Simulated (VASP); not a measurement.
Be7Te:

```
Be Te
1.0
     4.70047    0.00000    0.00000
     0.00000    4.70047    0.00000
     0.00000    0.00000    4.70047
Be Te
7 1
Direct
  0.17467 0.50000 0.50000
  0.82533 0.50000 0.50000
  0.50000 0.17467 0.50000
  0.50000 0.82533 0.50000
  0.50000 0.50000 0.17467
  0.50000 0.50000 0.82533
  0.50000 0.50000 0.50000
  0.00000 0.00000 0.00000
```

The cell was generated, and may not be a known phase.

```yaml
Program: VASP 6.6.1
Task: relaxation of cell and atoms
Functional: PBE
Potentials_or_basis: VASP PAW PBE potentials, release 64 (Be, Te)
Cutoff: 600 eV
k_mesh: 4 × 4 × 4
Occupations: gaussian, width 0.2 eV
Spin: no spin polarisation
```

At the start: pressure 38.1 GPa; volume 12.98 Å³/atom.

Q: Where does the relaxation end?

A: Over 8 steps the energy falls by 808.7 meV/atom and the volume is 23.52 Å³/atom (+81.2 %); space group Pm-3m (No. 221, to 0.1 Å) before and after.

The path:
```csv
step,energy change (eV),largest force (eV/Å),pressure (GPa),volume (Å³)
1,0.0000,0.0628,38.06,103.85
2,-5.9707,0.4625,5.73,157.44
3,-6.3881,0.4370,1.77,176.15
4,-6.1712,0.3104,-2.68,217.88
5,-6.4489,0.4033,-0.20,189.88
6,-6.4500,0.4094,0.06,187.82
7,-6.4680,0.1273,-0.02,188.28
8,-6.4700,0.0001,-0.01,188.17
```

Final structure:
```
CELL_PARAMETERS angstrom
5.73037 0.00000 0.00000
0.00000 5.73037 0.00000
0.00000 0.00000 5.73037
ATOMIC_POSITIONS crystal
Be 0.17661 0.50000 0.50000
Be 0.82339 0.50000 0.50000
Be 0.50000 0.17661 0.50000
Be 0.50000 0.82339 0.50000
Be 0.50000 0.50000 0.17661
Be 0.50000 0.50000 0.82339
Be 0.50000 0.50000 0.50000
Te 0.00000 0.00000 0.00000
```

Caveat: the volume moved by over 15 % at a fixed basis, so the end points are rough.

The PBE cell relaxation behind this (8 atoms in its input) took 2.6 min of wall time on one MPI rank of Intel Xeon 8481C. Launch command: `mpirun -np 1 vasp_std > vasp.out`. The host was shared, so the time is rough.
